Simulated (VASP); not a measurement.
# NaHF2 (P1) in VASP: single point with LDA

Aim: the single point of NaHF2 with LDA.

Everything below comes from runs of VASP 6.6.1. Logs are shortened: lines on timing, memory, paths and dates and some standing lists are left out, and cuts for length are marked.

### 1 The cell of the first run

The typed cell holds 4 atoms: a = 4.917 Å, b = 4.917 Å, c = 4.917 Å, α = 39.79°, β = 39.79°, γ = 39.79°.

### 2 Single point, LDA (all H atoms moved 0.3 Å in one direction)

Input file INCAR:

```
ALGO = Fast ; EDIFF = 1E-7
ENCUT = 520 ; ISIF = 2
ISMEAR = 0 ; LASPH = True
LCHARG = True ; LELF = True
LREAL = False ; LVHAR = True
LWAVE = False ; NBANDS = 19
NELM = 100 ; PREC = Accurate
SIGMA = 0.05
```

Input file KPOINTS:

```
k-points
0
Gamma
  9 9 9
```

Input file POSCAR:

```
NaHF2
1.0
    1.6730458035      0.9659334450      4.5215772317
   -1.6730458035      0.9659334450      4.5215772317
    0.0000000000     -1.9318668900      4.5215772317
Na H F
1 1 2
Direct
   -0.0101235008     -0.0102042363      0.0261704298
    0.5303705025      0.5306127090      0.4214887105
    0.4060773765      0.4059966410      0.4423713071
    0.5736756219      0.5735948864      0.6099695525
```

Potentials or basis: VASP PAW LDA potentials, release 64 (Na_pv, H, F).

Command:

```
$ cat potpaw_LDA.64/Na_pv/POTCAR potpaw_LDA.64/H/POTCAR potpaw_LDA.64/F/POTCAR > POTCAR
$ mpirun -np 1 vasp_std > vasp.out
```

OUTCAR:

```text
EDIFF = 1E-7
   ENCUT = 520
   ISIF = 2
   ISMEAR = 0
   LASPH = True
   LREAL = False
   NELM = 100
   PREC = Accurate

 ion  position               nearest neighbor table
   1  0.990  0.990  0.026-   4 2.24   3 2.24   4 2.24   4 2.24   3 2.24   3 2.24
   2  0.530  0.531  0.421-   3 1.07   4 1.27
   3  0.406  0.406  0.442-   2 1.07   1 2.24   1 2.24   1 2.24
   4  0.574  0.574  0.610-   2 1.27   1 2.24   1 2.24   1 2.24

  LATTYP: Found a trigonal (rhomboedric) cell.
 ALAT       =     4.9169879340
 COS(alpha) =     0.7684486207

  Lattice vectors:

 A1 = (   1.6730458035,   0.9659334450,   4.5215772317)
 A2 = (  -1.6730458035,   0.9659334450,   4.5215772317)
 A3 = (   0.0000000000,  -1.9318668900,   4.5215772317)

Analysis of symmetry for initial positions (statically):
=====================================================================
 Subroutine PRICEL returns:
 Original cell was already a primitive cell.

 Routine SETGRP: Setting up the symmetry group for a
 trigonal (rhombohedral) supercell.

 Subroutine GETGRP returns: Found  1 space group operations
 (whereof  1 operations were pure point group operations)
 out of a pool of 12 trial point group operations.

The static configuration has the point symmetry C_1 .

Analysis of symmetry for dynamics (positions and initial velocities):
=====================================================================
 Subroutine PRICEL returns:
 Original cell was already a primitive cell.

 Routine SETGRP: Setting up the symmetry group for a
 trigonal (rhombohedral) supercell.

 Subroutine GETGRP returns: Found  1 space group operations
 (whereof  1 operations were pure point group operations)
 out of a pool of 12 trial point group operations.

The dynamic configuration has the point symmetry C_1 .

 Subroutine INISYM returns: Found  1 space group operations
 (whereof  1 operations are pure point group operations),
 and found     1 'primitive' translations

----------------------------------------------------------------------------------------

                                     Primitive cell

  volume of cell :      43.8426

  direct lattice vectors                    reciprocal lattice vectors
[... 88 lines left out ...]
   LASPH  =      T    aspherical Exc in radial PAW
   ENCUT  =  520.0 eV  38.22 Ry    6.18 a.u.   9.14  9.14  9.14*2*pi/ulx,y,z
   NELM   =    100;   NELMIN=  2; NELMDL= -5     # of ELM steps
   EDIFF  = 0.1E-06   stopping-criterion for ELM
   LREAL  =      F    real-space projection
   EDIFFG = 0.1E-05   stopping-criterion for IOM
   NSW    =      0    number of steps for IOM
   IBRION =     -1    ionic relax: 0-MD 1-quasi-New 2-CG
   NFREE  =      0    steps in history (QN), initial steepest desc. (CG)
   ISIF   =      2    stress and relaxation
   ISYM   =      2    0-nonsym 1-usesym 2-fastsym
   POTIM  = 0.5000    time-step for ionic-motion
   TEBEG  =    0.0;   TEEND  =   0.0 temperature during run
   PSTRESS=    0.0 pullay stress
   NELECT =      22.0000    total number of electrons
   NUPDOWN=      -1.0000    fix difference up-down
   EMIN   =  10.00;   EMAX   =-10.00  energy-range for DOS
   EFERMI =   0.00;   METHOD = LEGACY
   ISMEAR =     0;   SIGMA  =   0.05  broadening in eV -4-tet -1-fermi 0-gaus
   EFERMI_NEDOS =   21; number of points for ismear=-14 and -15
   IALGO  =     68    algorithm
   IMIX   =      4    mixing-type and parameters
     AMIX     =   0.40;   BMIX     =  1.00
     AMIX_MAG =   1.60;   BMIX_MAG =  1.00
  volume/ion in A,a.u.               =      10.96        73.97
  Fermi-wavevector in a.u.,A,eV,Ry     =   1.300919  2.458381 23.026373  1.692391
  Thomas-Fermi vector in A             =   2.432087
   LORBIT       =      0    0 simple, 1 ext, 2 COOP (PROOUT), +10 PAW based schemes
   GGA     = CA    functional components
   LHFCALC =     F    Hartree Fock is set to
   AEXX    =    0.0000 exact exchange contribution
   IVDW    =     0    specifies the selected vdW correction
   LEPSILON=     F    determine dielectric tensor
   LRPA    =     F    only Hartree local field effects (RPA)
 non-spin polarized calculation
 RMM-DIIS sequential band-by-band and
 Gauss-broadening in eV      SIGMA  =   0.05
  energy-cutoff  :      520.00
  volume of cell :       43.84
 maximum number of plane-waves:      1199
 NGX is ok and might be reduce to    40
   NGX = 19   NGY = 19   NGZ = 19

 number of electron      22.0000003 magnetization

 Free energy of the ion-electron system (eV)
  ---------------------------------------------------
  ext. energy  EPLUGINS =         0.00000000
  ---------------------------------------------------
  free energy    TOTEN  =       -18.54152879 eV

  energy without entropy =      -18.54152879  energy(sigma->0) =      -18.54152879

 E-fermi :  -3.3150     XC(G=0):  -9.2597

 val. band max:       -3.5445604892   @ k =   0.0000   0.0000   0.0000
 cond. band min:       2.8012766796   @ k =   0.0000   0.0000   0.0000
 fundamental gap:      6.3458371688
 Fermi energy:        -3.3150157051

 k-point     1 :       0.0000    0.0000    0.0000
  band No.  band energies     occupation
      1     -24.4859      2.00000
      2     -22.7179      2.00000
      3     -21.8958      2.00000
      4     -21.8958      2.00000
      5     -21.5033      2.00000
      6      -9.0210      2.00000
[... 505 lines left out ...]
      6      -8.7273      2.00000
[... 11 lines left out ...]
     18      16.1455      0.00000
     19      16.4668      0.00000

 [... further k-points ...]

------------------------ aborting loop because EDIFF is reached ----------------------------------------

  FORCE on cell =-STRESS in cart. coord.  units (eV):
  Direction    XX          YY          ZZ          XY          YZ          ZX
  --------------------------------------------------------------------------------------
  -------------------------------------------------------------------------------------
  Total       -0.0446579     -0.4808012      0.0439549      0.0007795      0.2134431     -0.0001744
  in kB       -1.6319725    -17.5703281      1.6062815      0.0284842      7.8000339     -0.0063720
  external PRESSURE =      -5.8653397 kB  Pullay stress =       0.0000000 kB

 VOLUME and BASIS-vectors are now :
 -----------------------------------------------------------------------------
  energy-cutoff  :      520.00
  volume of cell :       43.84
      direct lattice vectors                 reciprocal lattice vectors
     1.673045803  0.965933445  4.521577232     0.298856133  0.172544669  0.073720588
    -1.673045803  0.965933445  4.521577232    -0.298856133  0.172544669  0.073720588
     0.000000000 -1.931866890  4.521577232     0.000000000 -0.345089338  0.073720588

 POSITION                                       TOTAL-FORCE (eV/Angst)
 -----------------------------------------------------------------------------------
      0.00014      1.86167      9.06957        -0.000111      0.045355     -0.294767
     -0.00041      0.21058      6.70311         0.002385     -1.230068      0.944092
      0.00014     -0.07019      5.67207        -0.001051      0.561011     -0.368591
      0.00014     -0.07019      7.94550        -0.001222      0.623701     -0.280734
 -----------------------------------------------------------------------------------
    total drift:                               -0.000001     -0.000046      0.000370

  FREE ENERGIE OF THE ION-ELECTRON SYSTEM (eV)
  ---------------------------------------------------
  free  energy   TOTEN  =       -18.5415287932 eV

  energy  without entropy=      -18.5415287932  energy(sigma->0) =      -18.54152879
```

stdout:

```text
POSCAR found type information on POSCAR NaH F
 POSCAR found :  3 types and       4 ions
 scaLAPACK will be used
 LDA part: xc-table for (Slater(with rela. corr.)+CA(PZ))
 , standard interpolation
 POSCAR, INCAR and KPOINTS ok, starting setup
 FFT: planning ... GRIDC
 FFT: planning ... GRID_SOFT
 FFT: planning ... GRID
 WAVECAR not read
 entering main loop
WARNING in EDDRMM: call to ZHEGV failed, returncode =   6  3     16
WARNING in EDDRMM: call to ZHEGV failed, returncode =   8  4     16
 num prob WARNING in EDDRMM: call to ZHEGV failed, returncode =   8  4     17
WARNING in EDDRMM: call to ZHEGV failed, returncode =   8  4     16
 num prob  num prob  num prob  num prob WARNING in EDDRMM: call to ZHEGV failed, returncode =   6  3     16
 num prob RMM:  17    -0.185415287932E+02   -0.17790E-08   -0.97730E-08 12423   0.296E-03
```

It took 11 min on 1 thread of Intel Xeon Platinum 8259CL at 2.50GHz (Skylake/Cascade Lake), shared host; peak memory 0.39 GiB.

What came out:

```
Free energy            : -18.5415 eV
Pressure               : -0.6 GPa
Largest force          : 1.551 eV/Å
Band gap on the k mesh : 6.35 eV
```

Forces on the atoms (eV/Å):
```
Na   0.000  0.045 -0.295
H    0.002 -1.230  0.944
F   -0.001  0.561 -0.369
F   -0.001  0.624 -0.281
```

Caveat: the cell differs from its parent crystal (all H atoms moved 0.3 Å in one direction); an odd mesh through Γ misses points on the zone boundary, where band edges can lie; forces of over 1 eV/Å act on the atoms, so gaps and moduli don't describe the material at rest.
